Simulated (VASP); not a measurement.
**NaZn16Si16P32 (a cell with a defect): single point with PBEsol**

System: NaZn16Si16P32 (a cell with a defect).

```
Zn Si P Na
1.0
    10.70463   -0.00005   -0.00001
    -0.00005   10.70463   -0.00001
    -0.00001   -0.00001   10.44518
Zn Si P Na
16 16 32 1
Cartesian
  10.6635 10.6750 0.0163
  0.0112 5.2500 0.0743
  5.2472 0.0262 0.0732
  5.3004 5.3125 0.0112
  10.6745 2.6308 2.6142
  10.6739 7.9886 2.6228
  5.3023 2.6252 2.6092
  5.3088 7.9732 2.6215
  2.6416 10.6758 7.8408
  2.6344 5.2892 7.8383
  7.9875 0.0218 7.8582
  7.9890 5.2474 7.8512
  2.6262 2.6361 5.2147
  2.6283 7.9885 5.2181
  7.9805 2.6386 5.2366
  7.9810 7.9887 5.0755
  0.0234 0.0291 5.1709
  10.6743 5.3090 5.2218
  5.3066 10.6731 5.2209
  5.2475 5.2428 5.1593
  2.6443 10.6690 2.6054
  2.6301 5.3121 2.6022
  7.9945 10.6882 2.6118
  7.9857 5.2957 2.6085
  2.6399 2.6393 10.4429
  2.6411 7.9928 0.0096
  7.9909 2.6416 10.4395
  7.9949 7.9938 0.0764
  10.6687 2.6450 7.8315
  0.0520 8.0006 7.8422
  5.3113 2.6380 7.8279
  5.2250 7.9866 7.8345
  1.3823 1.2994 1.3048
  1.3781 6.6600 1.3158
  6.7370 1.3133 1.3088
  6.7188 6.6334 1.3213
  1.2392 1.3141 6.5379
  1.2434 6.6302 6.5222
  6.5652 1.2955 6.5251
  3.8918 3.9680 1.3068
  3.8958 9.3118 1.3241
  9.2414 3.9518 1.3161
  9.2617 9.3390 1.3317
  3.9652 1.2218 3.9159
  3.9502 6.5672 3.9028
  9.3190 1.2442 3.9157
  9.3393 6.5452 3.8920
  1.2970 4.0506 3.9106
  1.3100 9.4097 3.9027
  6.6481 4.0248 3.9046
  6.6275 9.4302 3.8872
  1.2973 3.8895 9.1409
  1.3184 9.2757 9.1623
  6.6285 3.8906 9.1508
  6.5566 9.2875 9.2301
  4.0280 3.9493 6.5259
  4.0228 9.3401 6.5139
  9.4084 3.9696 6.5209
  9.5034 9.3862 6.4613
  3.9679 1.3855 9.1340
  3.9449 6.7071 9.1508
  9.3415 1.3862 9.1499
  9.4113 6.6888 9.2274
  6.4627 6.5778 6.4513
  7.9810 7.9868 7.7080
```

```
Program                : VASP 6.6.1
Task                   : single point
Functional             : PBEsol
Potentials or basis    : VASP PAW PBE potentials, release 64 (Zn, Si, P, Na_pv)
Cutoff                 : 400 eV
k mesh                 : 1 × 1 × 1, shifted
Occupations            : fermi-dirac, width 0.05 eV
Spin                   : no spin polarisation
Dipole correction      : no
Charge                 : 1
Further INCAR settings : LREAL = Auto; ALGO = Normal; EDIFF = 1e-06; NBANDS = 250; ISYM = 0; NELECT = 422.0
```

* Largest force: 0.149 eV/Å

Forces in eV/Å, atoms in the order of the input:
```
Zn   0.005 -0.014 -0.022
Zn   0.010 -0.005 -0.025
Zn   0.009 -0.013 -0.026
Zn   0.000 -0.018 -0.025
Zn  -0.011  0.006 -0.027
Zn  -0.016  0.004 -0.024
Zn  -0.011  0.005 -0.023
Zn  -0.016  0.000 -0.028
Zn  -0.017  0.005 -0.023
Zn  -0.017  0.004 -0.027
Zn  -0.016 -0.006 -0.032
Zn  -0.013 -0.009 -0.024
Zn   0.001 -0.020 -0.028
Zn  -0.002 -0.016 -0.029
Zn   0.003 -0.015 -0.027
Zn   0.007 -0.014 -0.038
Si  -0.072 -0.047 -0.014
Si  -0.074 -0.051 -0.010
Si  -0.076 -0.044 -0.010
Si  -0.075 -0.051 -0.011
Si  -0.046 -0.064 -0.007
Si  -0.046 -0.064 -0.012
Si  -0.044 -0.074 -0.017
Si  -0.046 -0.070 -0.004
Si  -0.072 -0.042  0.000
Si  -0.076 -0.039 -0.008
Si  -0.070 -0.047 -0.006
Si  -0.089 -0.055 -0.023
Si  -0.042 -0.075 -0.015
Si  -0.063 -0.088 -0.030
Si  -0.041 -0.072 -0.007
Si  -0.067 -0.076 -0.003
P    0.039  0.020  0.006
P    0.032  0.015  0.010
P    0.035  0.012  0.001
P    0.038  0.030  0.014
P    0.009  0.054  0.016
P    0.018  0.063  0.028
P    0.011  0.056  0.034
P    0.011  0.056  0.023
P    0.009  0.047  0.025
P    0.006  0.051  0.026
P    0.003  0.050  0.027
P    0.054  0.010  0.026
P    0.051  0.017  0.027
P    0.048  0.016  0.033
P    0.062  0.015  0.034
P    0.015  0.043  0.007
P    0.022  0.037  0.010
P    0.033  0.035  0.005
P    0.022  0.050  0.013
P    0.057  0.007  0.023
P    0.059  0.004  0.025
P    0.051  0.015  0.030
P    0.028  0.046  0.061
P    0.038  0.018  0.020
P    0.050  0.025  0.005
P    0.044  0.029  0.004
P    0.072  0.052 -0.045
P    0.021  0.041  0.004
P    0.027  0.033  0.009
P    0.009  0.038  0.007
P    0.044  0.004  0.037
P    0.057  0.109  0.084
Na   0.003 -0.032 -0.022
```

Levels at points of the mesh, in eV from the Fermi level:
```csv
k point,band 209,band 210,band 211,band 212,band 213,band 214
"(0.25, 0.25, 0.25)",-1.14,-0.99,-0.87,0.90,0.93,0.97
```

Wall time 36 min on 1 thread of AMD EPYC 7R43 64-Core Processor (Zen 3) (shared host), peak memory 0.98 GiB.

Caveat: the cell carries a net charge on a neutralising background, which shifts energy and pressure; the cell is charged against a uniform background, so pressure and absolute levels hang on convention; the PAW data sets were made with another functional, which shifts forces and pressure a little.
